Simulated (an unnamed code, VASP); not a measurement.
ScSb3S in VASP and in the unnamed code

```
Sc Sb S
1.0
     4.55394    0.00000    0.00000
     0.00000    4.55394    0.00000
     0.00000    0.00000    7.74842
Sc Sb S
1 3 1
Direct
  0.00000 0.00000 0.18291
  0.50000 0.50000 0.10160
  0.00000 0.50000 0.42828
  0.50000 0.00000 0.42828
  0.50000 0.50000 0.62683
```

Change from the starting cell: species swapped into the NdBPt3 type (P4mm, No. 99).

Alike in both runs: task relaxation of cell and atoms; functional PBE; k mesh 8 × 8 × 6; occupations gaussian, width 0.1 eV; no spin polarisation.

```csv
,VASP,unnamed code
version,VASP 6.6.1,unnamed code
potentials or method,"VASP PAW PBE potentials, release 64 (Sc_sv, Sb, S)","scalar-relativistic, plane waves, PAW"
plane-wave cutoff (eV),600,420
valence electrons in the cell,32,62
```

VASP gave:

- gap on the k mesh at the Fermi level, each at its own relaxed structure (eV): none
- relaxed volume (Å³/atom): 32.21
- relaxed length of the cell vector where the two differ most in proportion (Å): 7.700

Problem. Which values does the unnamed code return?

Solution. gap on the k mesh at the Fermi level, each at its own relaxed structure (eV): none; relaxed volume (Å³/atom): 32.36; relaxed length of the cell vector where the two differ most in proportion (Å): 7.736.

A gap of «none» marks a metal or a gap that the smearing closes. VASP's potentials hold 32 valence electrons a cell and the unnamed code's 62, so a difference there can come from the potentials and not from the codes.

Neither program's run includes spin-orbit coupling.

Cost of the runs:

- unnamed code: 176 s of wall time on 1 thread of an Intel Xeon Platinum 8375C (Ice Lake), started by `dft run input.yaml --threads 1 --pin off --max-ram 2560MiB --backend cpu --events-out ev --progress --plain --runs-dir out`.

Each time is that of a single run on a host shared with other jobs, which can slow it. The unnamed code's time covers its whole relaxation, of 5 steps. The unnamed code was a development build.
